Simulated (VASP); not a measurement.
# CoSn3 (Fm-3m) in VASP: further runs

The runs below take CoSn3 through single point, relaxation of cell and atoms, with PBE.

Everything below comes from runs of VASP 6.6.1. Logs are shortened: lines on timing, memory, paths and dates and some standing lists are left out, and cuts for length are marked.

## 1. The cell of the first run

It takes space group Fm-3m (No. 225, cubic). The conventional cell has a = 7.098 Å, b = 7.098 Å, c = 7.098 Å, α = 90.00°, β = 90.00°, γ = 90.00°. Within 4.0 Å of Sn (site symmetry -43m) lie 10 Sn at 3.07 to 3.55 Å and 4 Co at 3.07 Å. Sn (site symmetry m-3m) has 8 Sn at 3.07 Å and 6 Co at 3.55 Å within 4.0 Å. Co (site symmetry m-3m) has 14 Sn at 3.07 to 3.55 Å within 4.0 Å.

## 2. Single point, PBE

Contents of INCAR:

```
PREC     = Accurate       # precision mode
ENCUT    = 520            # plane-wave cutoff, eV
EDIFF    = 1E-6           # SCF threshold, eV
ISMEAR   = 0              # smearing method
SIGMA    = 0.1            # smearing width, eV
LREAL    = False          # projectors in reciprocal space
LASPH    = True           # aspherical terms in the spheres
NELM     = 80             # most SCF steps
ALGO     = Fast           # electronic algorithm
ISIF     = 2              # what is computed and relaxed
LWAVE    = False          # write WAVECAR
LCHARG   = False          # write CHGCAR
GGA      = PE             # functional
NBANDS   = 34             # bands
```

Contents of KPOINTS:

```
regular mesh
0
Gamma
  10 10 10
```

Contents of POSCAR:

```
CoSn3
1.0
    0.0000000000      3.5491965900      3.5491965900
    3.5491965900      0.0000000000      3.5491965900
    3.5491965900      3.5491965900      0.0000000000
Sn Co
3 1
Direct
    0.2500000000      0.2500000000      0.2500000000
    0.7500000000      0.7500000000      0.7500000000
    0.5000000000      0.5000000000      0.5000000000
    0.0000000000      0.0000000000      0.0000000000
```

Potentials or basis: VASP PAW PBE potentials, release 64 (Sn_d, Co).

On the command line:

```sh
> cat potpaw_PBE.64/Sn_d/POTCAR potpaw_PBE.64/Co/POTCAR > POTCAR
> mpirun -np 1 vasp_std > vasp.out
```

OUTCAR:

```text
PREC = Accurate
   ENCUT = 520
   EDIFF = 1E-6
   ISMEAR = 0
   LREAL = False
   LASPH = True
   NELM = 80
   ISIF = 2
   GGA = PE

 ion  position               nearest neighbor table
   1  0.250  0.250  0.250-   4 3.07   4 3.07   4 3.07   3 3.07   3 3.07   3 3.07   4 3.07   3 3.07
                             2 3.55   2 3.55   2 3.55   2 3.55   2 3.55   2 3.55
   2  0.750  0.750  0.750-   3 3.07   3 3.07   3 3.07   4 3.07   4 3.07   4 3.07   4 3.07   3 3.07
                             1 3.55   1 3.55   1 3.55   1 3.55   1 3.55   1 3.55
   3  0.500  0.500  0.500-   1 3.07   1 3.07   1 3.07   2 3.07   2 3.07   2 3.07   2 3.07   1 3.07

   4  0.000  0.000  0.000-   2 3.07   2 3.07   2 3.07   1 3.07   1 3.07   1 3.07   2 3.07   1 3.07

  LATTYP: Found a face centered cubic cell.
 ALAT       =     7.0983931800

  Lattice vectors:

 A1 = (   0.0000000000,   3.5491965900,   3.5491965900)
 A2 = (   3.5491965900,   0.0000000000,   3.5491965900)
 A3 = (   3.5491965900,   3.5491965900,   0.0000000000)

Analysis of symmetry for initial positions (statically):
=====================================================================
 Subroutine PRICEL returns:
 Original cell was already a primitive cell.

 Routine SETGRP: Setting up the symmetry group for a
 face centered cubic supercell.

 Subroutine GETGRP returns: Found 48 space group operations
 (whereof 48 operations were pure point group operations)
 out of a pool of 48 trial point group operations.

The static configuration has the point symmetry O_h .

Analysis of symmetry for dynamics (positions and initial velocities):
=====================================================================
 Subroutine PRICEL returns:
 Original cell was already a primitive cell.

 Routine SETGRP: Setting up the symmetry group for a
 face centered cubic supercell.

 Subroutine GETGRP returns: Found 48 space group operations
 (whereof 48 operations were pure point group operations)
 out of a pool of 48 trial point group operations.

The dynamic configuration has the point symmetry O_h .

 Subroutine INISYM returns: Found 48 space group operations
 (whereof 48 operations are pure point group operations),
 and found     1 'primitive' translations

----------------------------------------------------------------------------------------

                                     Primitive cell

  volume of cell :      89.4170

  direct lattice vectors                    reciprocal lattice vectors
     0.000000000  3.549196590  3.549196590    -0.140876953  0.140876953  0.140876953
     3.549196590  0.000000000  3.549196590     0.140876953 -0.140876953  0.140876953
     3.549196590  3.549196590  0.000000000     0.140876953  0.140876953 -0.140876953

  length of vectors
     5.019321953  5.019321953  5.019321953     0.244006040  0.244006040  0.244006040

  position of ions in fractional coordinates (direct lattice)
     0.250000000  0.250000000  0.250000000
     0.750000000  0.750000000  0.750000000
     0.500000000  0.500000000  0.500000000
     0.000000000  0.000000000  0.000000000

  ion indices of the primitive-cell ions
   primitive index   ion index
                 1           1
                 2           2
                 3           3
                 4           4

----------------------------------------------------------------------------------------

 KPOINTS: regular mesh

Automatic generation of k-mesh.
 Grid dimensions read from file:
 generate k-points for:   10   10   10

 Generating k-lattice:

  Cartesian coordinates                     Fractional coordinates (reciprocal lattice)
    -0.014087695  0.014087695  0.014087695     0.100000000  0.000000000  0.000000000
     0.014087695 -0.014087695  0.014087695     0.000000000  0.100000000  0.000000000
     0.014087695  0.014087695 -0.014087695     0.000000000  0.000000000  0.100000000

  Length of vectors
     0.024400604  0.024400604  0.024400604

  Shift w.r.t. Gamma in fractional coordinates (k-lattice)
     0.000000000  0.000000000  0.000000000

 Subroutine IBZKPT returns following result:
 ===========================================

 Found     47 irreducible k-points:

 Following reciprocal coordinates:
            Coordinates               Weight
  0.000000  0.000000  0.000000      1.000000
  0.100000  0.000000  0.000000      8.000000
  0.200000  0.000000  0.000000      8.000000
  0.300000  0.000000  0.000000      8.000000
  0.400000  0.000000  0.000000      8.000000
  0.500000  0.000000  0.000000      4.000000
[... 16 lines left out ...]
  0.300000  0.300000  0.000000      6.000000
  0.400000  0.300000  0.000000     24.000000
 [... further k-points ...]
   k-points           NKPTS =     47   k-points in BZ     NKDIM =     47   number of bands    NBANDS=     34
   number of dos      NEDOS =    301   number of ions     NIONS =      4
   total plane-waves  NPLWV =  64000
   dimension x,y,z NGX =    40 NGY =   40 NGZ =   40
   dimension x,y,z NGXF=    80 NGYF=   80 NGZF=   80
   ions per type =               3   1
   NGX,Y,Z   is equivalent  to a cutoff of  13.25, 13.25, 13.25 a.u.
   NGXF,Y,Z  is equivalent  to a cutoff of  26.50, 26.50, 26.50 a.u.
 SYSTEM =  unknown system
   PREC   = accura    normal or accurate (medium, high low for compatibility)
   ISTART =      0    job   : 0-new  1-cont  2-samecut
   ICHARG =      2    charge: 1-file 2-atom 10-const
   ISPIN  =      1    spin polarized calculation?
   LNONCOLLINEAR =      F non collinear calculations
   LSORBIT =      F    spin-orbit coupling
   LASPH  =      T    aspherical Exc in radial PAW
   ENCUT  =  520.0 eV  38.22 Ry    6.18 a.u.   9.33  9.33  9.33*2*pi/ulx,y,z
   NELM   =     80;   NELMIN=  2; NELMDL= -5     # of ELM steps
   EDIFF  = 0.1E-05   stopping-criterion for ELM
   LREAL  =      F    real-space projection
   EDIFFG = 0.1E-04   stopping-criterion for IOM
   NSW    =      0    number of steps for IOM
   IBRION =     -1    ionic relax: 0-MD 1-quasi-New 2-CG
   NFREE  =      0    steps in history (QN), initial steepest desc. (CG)
   ISIF   =      2    stress and relaxation
   ISYM   =      2    0-nonsym 1-usesym 2-fastsym
   POTIM  = 0.5000    time-step for ionic-motion
   TEBEG  =    0.0;   TEEND  =   0.0 temperature during run
   PSTRESS=    0.0 pullay stress
   NELECT =      51.0000    total number of electrons
   NUPDOWN=      -1.0000    fix difference up-down
   EMIN   =  10.00;   EMAX   =-10.00  energy-range for DOS
   EFERMI =   0.00;   METHOD = LEGACY
   ISMEAR =     0;   SIGMA  =   0.10  broadening in eV -4-tet -1-fermi 0-gaus
   EFERMI_NEDOS =   21; number of points for ismear=-14 and -15
   IALGO  =     68    algorithm
   IMIX   =      4    mixing-type and parameters
     AMIX     =   0.40;   BMIX     =  1.00
     AMIX_MAG =   1.60;   BMIX_MAG =  1.00
  volume/ion in A,a.u.               =      22.35       150.85
  Fermi-wavevector in a.u.,A,eV,Ry     =   1.357661  2.565608 25.078867  1.843245
  Thomas-Fermi vector in A             =   2.484561
   LORBIT       =      0    0 simple, 1 ext, 2 COOP (PROOUT), +10 PAW based schemes
   GGA     = PE    functional components
   LHFCALC =     F    Hartree Fock is set to
   AEXX    =    0.0000 exact exchange contribution
   IVDW    =     0    specifies the selected vdW correction
   LEPSILON=     F    determine dielectric tensor
   LRPA    =     F    only Hartree local field effects (RPA)
 non-spin polarized calculation
 RMM-DIIS sequential band-by-band and
 Gauss-broadening in eV      SIGMA  =   0.10
  energy-cutoff  :      520.00
  volume of cell :       89.42
 maximum number of plane-waves:      2450
 NGX is ok and might be reduce to    40
   NGX = 19   NGY = 19   NGZ = 19

 number of electron      51.0000014 magnetization

 Free energy of the ion-electron system (eV)
  ---------------------------------------------------
  ext. energy  EPLUGINS =         0.00000000
  ---------------------------------------------------
  free energy    TOTEN  =       -16.73654158 eV

  energy without entropy =      -16.71974890  energy(sigma->0) =      -16.72814524

 E-fermi :   8.6847     XC(G=0): -10.9364

 val. band max:        8.6797106067   @ k =  -0.4000   0.4000   0.1000
 cond. band min:       8.6924388233   @ k =   0.4000   0.0000   0.0000
 fundamental gap:      0.0127282165
 Fermi energy:         8.6846631934

 k-point     1 :       0.0000    0.0000    0.0000
  band No.  band energies     occupation
      1     -13.0308      2.00000
      2     -13.0308      2.00000
      3     -13.0308      2.00000
      4     -12.9978      2.00000
      5     -12.9978      2.00000
      6     -12.7800      2.00000
[... 26 lines left out ...]
     33      12.2756      0.00000
     34      14.2341      0.00000

 k-point     2 :       0.1000    0.0000    0.0000
  band No.  band energies     occupation
      1     -13.0331      2.00000
      2     -13.0331      2.00000
      3     -13.0313      2.00000
      4     -12.9945      2.00000
      5     -12.9945      2.00000
      6     -12.7777      2.00000
[... 26 lines left out ...]
     33      12.9860      0.00000
     34      14.5977      0.00000

 k-point     3 :       0.2000    0.0000    0.0000
  band No.  band energies     occupation
      1     -13.0391      2.00000
      2     -13.0391      2.00000
      3     -13.0315      2.00000
      4     -12.9858      2.00000
      5     -12.9858      2.00000
      6     -12.7712      2.00000
[... 26 lines left out ...]
     33      14.4387      0.00000
     34      15.5349      0.00000
[... 704 lines left out ...]
 k-point    23 :       0.3000    0.3000    0.0000
  band No.  band energies     occupation
      1     -13.0550      2.00000
      2     -13.0550      2.00000
      3     -13.0151      2.00000
      4     -12.9767      2.00000
      5     -12.9641      2.00000
      6     -12.7776      2.00000
[... 26 lines left out ...]
     33      14.4459      0.00000
     34      14.8851      0.00000

 k-point    24 :       0.4000    0.3000    0.0000
  band No.  band energies     occupation
      1     -13.0585      2.00000
      2     -13.0568      2.00000
      3     -13.0150      2.00000
      4     -12.9726      2.00000
      5     -12.9553      2.00000
      6     -12.7830      2.00000
[... 26 lines left out ...]
     33      14.5972      0.00000
     34      15.4584      0.00000

 [... further k-points ...]

------------------------ aborting loop because EDIFF is reached ----------------------------------------

  FORCE on cell =-STRESS in cart. coord.  units (eV):
  Direction    XX          YY          ZZ          XY          YZ          ZX
  --------------------------------------------------------------------------------------
  -------------------------------------------------------------------------------------
  Total       -0.5815536     -0.5815536     -0.5815536      0.0000000      0.0000000      0.0000000
  in kB      -10.4202987    -10.4202987    -10.4202987      0.0000000      0.0000000      0.0000000
  external PRESSURE =     -10.4202987 kB  Pullay stress =       0.0000000 kB

 VOLUME and BASIS-vectors are now :
 -----------------------------------------------------------------------------
  energy-cutoff  :      520.00
  volume of cell :       89.42
      direct lattice vectors                 reciprocal lattice vectors
     0.000000000  3.549196590  3.549196590    -0.140876953  0.140876953  0.140876953
     3.549196590  0.000000000  3.549196590     0.140876953 -0.140876953  0.140876953
     3.549196590  3.549196590  0.000000000     0.140876953  0.140876953 -0.140876953

 POSITION                                       TOTAL-FORCE (eV/Angst)
 -----------------------------------------------------------------------------------
      1.77460      1.77460      1.77460         0.000000     -0.000000     -0.000000
      5.32379      5.32379      5.32379        -0.000000      0.000000      0.000000
      3.54920      3.54920      3.54920         0.000000      0.000000      0.000000
      0.00000      0.00000      0.00000         0.000000      0.000000      0.000000
 -----------------------------------------------------------------------------------
    total drift:                               -0.000000     -0.000000      0.000000

  FREE ENERGIE OF THE ION-ELECTRON SYSTEM (eV)
  ---------------------------------------------------
  free  energy   TOTEN  =       -16.7365415761 eV

  energy  without entropy=      -16.7197489009  energy(sigma->0) =      -16.72814524
```

Wall time 3.8 min (1 thread of AMD EPYC 7R43 (Zen 3), shared host); peak memory 0.27 GiB.

What came out:

| Property | Result |
| --- | --- |
| Free energy | -16.7365 eV |
| Pressure | -1.0 GPa |
| Band gap on the k mesh | zero (an odd number of electrons rules out a gap without spin polarisation) |

Caveat: spin-orbit coupling is left out, which moves the levels of the heavy elements; the run has no spin polarisation. Spin polarisation is off, so any magnetic state and its effect on volume and gap are missing.

(Continued in part 2 of 2.)

The gap in the log of VASP goes by the Fermi energy; the results here count the filled bands.